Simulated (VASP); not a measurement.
# O (Pm-3m) in VASP: single point with LDA

Aim: the single point of O with LDA.

Program: VASP 6.6.1. These are calculated values, not measurements. Logs are shortened: lines on timing, memory, paths and dates and some standing lists are left out, and cuts for length are marked.

## 1. The cell of the first run

Symmetry: Pm-3m, No. 221, cubic system. Conventional cell: a = 2.345 Å, b = 2.345 Å, c = 2.345 Å, α = 90.00°, β = 90.00°, γ = 90.00°. Within 3.1 Å of O (site symmetry m-3m) lie 6 O at 2.34 Å.

## 2. Single point, LDA

INCAR

```
SYSTEM = O
PREC = Accurate
ENCUT = 600
EDIFF = 1E-6
ISMEAR = -1
SIGMA = 0.05
LREAL = .False.
LASPH = .True.
NELM = 120
ALGO = Normal
ISIF = 2
LWAVE = .False.
LCHARG = .False.
NBANDS = 13
GGA_COMPAT = .False.
```

KPOINTS

```
regular mesh
0
Gamma
  11 11 11
  0 0 0
```

POSCAR

```
O
1.0
    0.0000000000      2.3445000000      2.3445000000
    2.3445000000      0.0000000000      2.3445000000
    2.3445000000      2.3445000000      0.0000000000
O
2
Direct
    0.2500000000      0.2500000000      0.2500000000
    0.7500000000      0.7500000000      0.7500000000
```

Potentials or basis: VASP PAW LDA potentials, release 64 (O).

Run with:

```sh
$ cat potpaw_LDA.64/O/POTCAR > POTCAR
$ mpirun -np 1 vasp_std > vasp.out
```

OUTCAR:

```text
SYSTEM = O
   PREC = Accurate
   ENCUT = 600
   EDIFF = 1E-6
   ISMEAR = -1
   LREAL = .False.
   LASPH = .True.
   NELM = 120
   ISIF = 2

 ion  position               nearest neighbor table
   1  0.250  0.250  0.250-
   2  0.750  0.750  0.750-

  LATTYP: Found a face centered cubic cell.
 ALAT       =     4.6890000000

  Lattice vectors:

 A1 = (   0.0000000000,   2.3445000000,   2.3445000000)
 A2 = (   2.3445000000,   0.0000000000,   2.3445000000)
 A3 = (   2.3445000000,   2.3445000000,   0.0000000000)

Analysis of symmetry for initial positions (statically):
=====================================================================
 Subroutine PRICEL returns following result:

  LATTYP: Found a simple cubic cell.
 ALAT       =     2.3445000000

  Lattice vectors:

 A1 = (  -2.3445000000,   0.0000000000,   0.0000000000)
 A2 = (   0.0000000000,   0.0000000000,   2.3445000000)
 A3 = (   0.0000000000,   2.3445000000,   0.0000000000)

   2 primitive cells build up your supercell.

 Routine SETGRP: Setting up the symmetry group for a
 face centered cubic supercell.

 Subroutine GETGRP returns: Found 48 space group operations
 (whereof 48 operations were pure point group operations)
 out of a pool of 48 trial point group operations.

The static configuration has the point symmetry O_h .

Analysis of symmetry for dynamics (positions and initial velocities):
=====================================================================
 Subroutine PRICEL returns following result:

  LATTYP: Found a simple cubic cell.
 ALAT       =     2.3445000000

  Lattice vectors:

 A1 = (  -2.3445000000,   0.0000000000,   0.0000000000)
 A2 = (   0.0000000000,   0.0000000000,   2.3445000000)
 A3 = (   0.0000000000,   2.3445000000,   0.0000000000)

   2 primitive cells build up your supercell.

 Routine SETGRP: Setting up the symmetry group for a
 face centered cubic supercell.

 Subroutine GETGRP returns: Found 48 space group operations
 (whereof 48 operations were pure point group operations)
 out of a pool of 48 trial point group operations.

The dynamic configuration has the point symmetry O_h .

 Subroutine INISYM returns: Found 48 space group operations
 (whereof 48 operations are pure point group operations),
 and found     2 'primitive' translations

----------------------------------------------------------------------------------------

                                     Primitive cell

  volume of cell :      12.8870

  direct lattice vectors                    reciprocal lattice vectors
    -2.344500000  0.000000000  0.000000000    -0.426530177  0.000000000  0.000000000
     0.000000000  0.000000000  2.344500000     0.000000000  0.000000000  0.426530177
     0.000000000  2.344500000  0.000000000     0.000000000  0.426530177  0.000000000

  length of vectors
     2.344500000  2.344500000  2.344500000     0.426530177  0.426530177  0.426530177

  position of ions in fractional coordinates (direct lattice)
     0.500000000  0.500000000  0.500000000

  ion indices of the primitive-cell ions
   primitive index   ion index
                 1           1

----------------------------------------------------------------------------------------

 KPOINTS: regular mesh

Automatic generation of k-mesh.
 Grid dimensions read from file:
 generate k-points for:   11   11   11

 Generating k-lattice:

  Cartesian coordinates                     Fractional coordinates (reciprocal lattice)
    -0.019387735  0.019387735  0.019387735     0.090909091  0.000000000  0.000000000
     0.019387735 -0.019387735  0.019387735     0.000000000  0.090909091  0.000000000
     0.019387735  0.019387735 -0.019387735     0.000000000  0.000000000  0.090909091

  Length of vectors
     0.033580543  0.033580543  0.033580543

  Shift w.r.t. Gamma in fractional coordinates (k-lattice)
     0.000000000  0.000000000  0.000000000

 Subroutine IBZKPT returns following result:
 ===========================================

 Found     56 irreducible k-points:

 Following reciprocal coordinates:
            Coordinates               Weight
  0.000000  0.000000  0.000000      1.000000
  0.090909  0.000000  0.000000      8.000000
  0.181818  0.000000  0.000000      8.000000
  0.272727  0.000000  0.000000      8.000000
  0.363636  0.000000  0.000000      8.000000
  0.454545  0.000000  0.000000      8.000000
[... 16 lines left out ...]
 -0.272727  0.181818  0.000000     24.000000
 -0.181818  0.181818  0.000000     12.000000
 [... further k-points ...]
   k-points           NKPTS =     56   k-points in BZ     NKDIM =     56   number of bands    NBANDS=     13
   number of dos      NEDOS =    301   number of ions     NIONS =      2
   total plane-waves  NPLWV =  21952
   dimension x,y,z NGX =    28 NGY =   28 NGZ =   28
   dimension x,y,z NGXF=    56 NGYF=   56 NGZF=   56
   ions per type =               2
   NGX,Y,Z   is equivalent  to a cutoff of  14.04, 14.04, 14.04 a.u.
   NGXF,Y,Z  is equivalent  to a cutoff of  28.08, 28.08, 28.08 a.u.
 SYSTEM =  O
   PREC   = accura    normal or accurate (medium, high low for compatibility)
   ISTART =      0    job   : 0-new  1-cont  2-samecut
   ICHARG =      2    charge: 1-file 2-atom 10-const
   ISPIN  =      1    spin polarized calculation?
   LNONCOLLINEAR =      F non collinear calculations
   LSORBIT =      F    spin-orbit coupling
   LASPH  =      T    aspherical Exc in radial PAW
   ENCUT  =  600.0 eV  44.10 Ry    6.64 a.u.   6.62  6.62  6.62*2*pi/ulx,y,z
   NELM   =    120;   NELMIN=  2; NELMDL= -5     # of ELM steps
   EDIFF  = 0.1E-05   stopping-criterion for ELM
   LREAL  =      F    real-space projection
   EDIFFG = 0.1E-04   stopping-criterion for IOM
   NSW    =      0    number of steps for IOM
   IBRION =     -1    ionic relax: 0-MD 1-quasi-New 2-CG
   NFREE  =      0    steps in history (QN), initial steepest desc. (CG)
   ISIF   =      2    stress and relaxation
   ISYM   =      2    0-nonsym 1-usesym 2-fastsym
   POTIM  = 0.5000    time-step for ionic-motion
   TEBEG  =    0.0;   TEEND  =   0.0 temperature during run
   PSTRESS=    0.0 pullay stress
   NELECT =      12.0000    total number of electrons
   NUPDOWN=      -1.0000    fix difference up-down
   EMIN   =  10.00;   EMAX   =-10.00  energy-range for DOS
   EFERMI =   0.00;   METHOD = LEGACY
   ISMEAR =    -1;   SIGMA  =   0.05  broadening in eV -4-tet -1-fermi 0-gaus
   EFERMI_NEDOS =   21; number of points for ismear=-14 and -15
   IALGO  =     38    algorithm
   IMIX   =      4    mixing-type and parameters
     AMIX     =   0.40;   BMIX     =  1.00
     AMIX_MAG =   1.60;   BMIX_MAG =  1.00
  volume/ion in A,a.u.               =      12.89        86.97
  Fermi-wavevector in a.u.,A,eV,Ry     =   1.268844  2.397768 21.904916  1.609966
  Thomas-Fermi vector in A             =   2.401917
   LORBIT       =      0    0 simple, 1 ext, 2 COOP (PROOUT), +10 PAW based schemes
   GGA     = CA    functional components
   LHFCALC =     F    Hartree Fock is set to
   AEXX    =    0.0000 exact exchange contribution
   IVDW    =     0    specifies the selected vdW correction
   LEPSILON=     F    determine dielectric tensor
   LRPA    =     F    only Hartree local field effects (RPA)
 non-spin polarized calculation
  energy-cutoff  :      600.00
  volume of cell :       25.77
 maximum number of plane-waves:       883
   NGX = 13   NGY = 13   NGZ = 13

 number of electron      12.0000000 magnetization

 Free energy of the ion-electron system (eV)
  ---------------------------------------------------
  ext. energy  EPLUGINS =         0.00000000
  ---------------------------------------------------
  free energy    TOTEN  =        -5.88964499 eV

  energy without entropy =       -5.87235064  energy(sigma->0) =       -5.88099782

 E-fermi :  -2.8120     XC(G=0): -10.0461

 val. band max:       -2.8183484655   @ k =   0.3636   0.0909   0.0000
 cond. band min:      -2.8078935619   @ k =   0.2727   0.2727   0.0000
 fundamental gap:      0.0104549036
 Fermi energy:        -2.8120026048

 k-point     1 :       0.0000    0.0000    0.0000
  band No.  band energies     occupation
      1     -20.5064      2.00000
      2     -16.7515      2.00000
      3      -4.6613      2.00000
      4      -4.6613      2.00000
      5      -4.6613      2.00000
      6      -2.1862      0.00001
      7      -2.1862      0.00001
      8      -2.1862      0.00001
      9       8.3867      0.00000
     10      16.1098      0.00000
     11      16.1098      0.00000
     12      16.1098      0.00000
     13      19.3294      0.00000

 k-point     2 :       0.0909    0.0000    0.0000
  band No.  band energies     occupation
      1     -20.4332      2.00000
      2     -16.8282      2.00000
      3      -4.6567      2.00000
      4      -4.6324      2.00000
      5      -4.6324      2.00000
      6      -2.3235      0.00011
      7      -2.2632      0.00003
      8      -2.2632      0.00003
      9       8.6269      0.00000
     10      15.3007      0.00000
     11      16.3051      0.00000
     12      16.3051      0.00000
     13      20.5815      0.00000

 k-point     3 :       0.1818    0.0000    0.0000
  band No.  band energies     occupation
      1     -20.2185      2.00000
      2     -17.0524      2.00000
      3      -4.6379      2.00000
      4      -4.5435      2.00000
      5      -4.5435      2.00000
      6      -2.6818      0.13785
      7      -2.4793      0.00257
      8      -2.4793      0.00257
      9       9.2730      0.00000
     10      14.1640      0.00000
     11      16.8731      0.00000
     12      16.8731      0.00000
     13      20.9596      0.00000
[... 305 lines left out ...]
 k-point    23 :      -0.2727    0.1818    0.0000
  band No.  band energies     occupation
      1     -19.4024      2.00000
      2     -17.8231      2.00000
      3      -5.5752      2.00000
      4      -4.2119      2.00000
      5      -3.8284      2.00000
      6      -3.7352      2.00000
      7      -3.5355      2.00000
      8      -1.9016      0.00000
      9      11.1424      0.00000
     10      12.7601      0.00000
     11      18.4092      0.00000
     12      18.9555      0.00000
     13      20.5124      0.00000

 k-point    24 :      -0.1818    0.1818    0.0000
  band No.  band energies     occupation
      1     -19.7802      2.00000
      2     -17.4701      2.00000
      3      -5.3271      2.00000
      4      -4.0619      2.00000
      5      -3.8977      2.00000
      6      -3.6952      2.00000
      7      -3.3500      1.99996
      8      -1.9274      0.00000
      9      10.3881      0.00000
     10      13.0891      0.00000
     11      17.8986      0.00000
     12      18.0007      0.00000
     13      20.8520      0.00000

 [... further k-points ...]

------------------------ aborting loop because EDIFF is reached ----------------------------------------

  FORCE on cell =-STRESS in cart. coord.  units (eV):
  Direction    XX          YY          ZZ          XY          YZ          ZX
  --------------------------------------------------------------------------------------
  -------------------------------------------------------------------------------------
  Total       -5.4793872     -5.4793872     -5.4793872      0.0000000      0.0000000      0.0000000
  in kB     -340.6135074   -340.6135074   -340.6135074      0.0000000      0.0000000      0.0000000
  external PRESSURE =    -340.6135074 kB  Pullay stress =       0.0000000 kB

 VOLUME and BASIS-vectors are now :
 -----------------------------------------------------------------------------
  energy-cutoff  :      600.00
  volume of cell :       25.77
      direct lattice vectors                 reciprocal lattice vectors
     0.000000000  2.344500000  2.344500000    -0.213265089  0.213265089  0.213265089
     2.344500000  0.000000000  2.344500000     0.213265089 -0.213265089  0.213265089
     2.344500000  2.344500000  0.000000000     0.213265089  0.213265089 -0.213265089

 POSITION                                       TOTAL-FORCE (eV/Angst)
 -----------------------------------------------------------------------------------
      1.17225      1.17225      1.17225        -0.000000      0.000000     -0.000000
      3.51675      3.51675      3.51675         0.000000     -0.000000      0.000000
 -----------------------------------------------------------------------------------
    total drift:                                0.000000      0.000000      0.000000

  FREE ENERGIE OF THE ION-ELECTRON SYSTEM (eV)
  ---------------------------------------------------
  free  energy   TOTEN  =        -5.8896449931 eV

  energy  without entropy=       -5.8723506449  energy(sigma->0) =       -5.88099782
```

Run time: 13 s. Hardware: 1 thread of AMD EPYC 7R13 (Zen 3), shared host; peak memory 0.11 GiB.

What came out:

```
Free energy            : -5.8896 eV
Pressure               : -34.1 GPa
Band gap on the k mesh : zero (bands 6 and 7 overlap by 1.94 eV)
```

Levels at points of the mesh, in eV from the Fermi level:
| k point | band 2 | band 3 | band 4 | band 5 | band 6 | band 7 | band 8 | band 9 | band 10 | band 11 |
| --- | --- | --- | --- | --- | --- | --- | --- | --- | --- | --- |
| (0.00, 0.00, 0.00) | -13.94 | -1.85 | -1.85 | -1.85 | 0.63 | 0.63 | 0.63 | 11.20 | 18.92 | 18.92 |

Caveat: the cell stands under tension.
